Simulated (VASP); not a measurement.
Here is a VASP 6.6.1 calculation.

INCAR

```
SYSTEM = TiO2
PREC = Accurate
ENCUT = 600
EDIFF = 1E-6
ISMEAR = -1
SIGMA = 0.02
LREAL = .False.
LASPH = .True.
NELM = 120
ALGO = Normal
ISIF = 2
LWAVE = .False.
LCHARG = .True.
GGA = PS
LELF = .True.
LVHAR = .True.
NBANDS = 33
GGA_COMPAT = .False.
```

The input KPOINTS:

```
regular mesh
0
Gamma
  8 8 6
  0 0 0
```

The input POSCAR:

```
TiO2
1.0
    2.7060340000     -2.7066550000      0.0000000000
    2.7060340000      2.7066550000      0.0000000000
   -2.6335310000      0.0000000000      4.7966370000
Ti O
2 4
Direct
    0.8658900000      0.1341100000      0.7500000000
    0.1341100000      0.8658900000      0.2500000000
    0.0887550000      0.3312210000      0.1671490000
    0.9112450000      0.6687790000      0.8328510000
    0.6687790000      0.9112450000      0.3328510000
    0.3312210000      0.0887550000      0.6671490000
```

Potentials or basis: VASP PAW PBE potentials, release 64 (Ti_sv, O).

The run is started by

```sh
$ cat potpaw_PBE.64/Ti_sv/POTCAR potpaw_PBE.64/O/POTCAR > POTCAR
$ mpirun -np 1 vasp_std > vasp.out
```

Task: Estimate the largest force.

Result: 0.216 eV/Å.

Task: Predict the band gap on the k mesh.

Result: 2.01 eV (least direct gap 2.35 eV).

Stress tensor (GPa, compression positive):
```
-7.17  0.00 -0.34
 0.00 -7.21  0.00
-0.34  0.00 -6.89
```

Caveat: the cell stands under tension; the PAW data sets were made with another functional, which shifts forces and pressure a little. A k mesh can miss the band edges.

The PBEsol single point behind this (6 atoms in its input) needed 4.7 min on one MPI rank of virtual AMD Turin. The host was shared, so the time is rough.
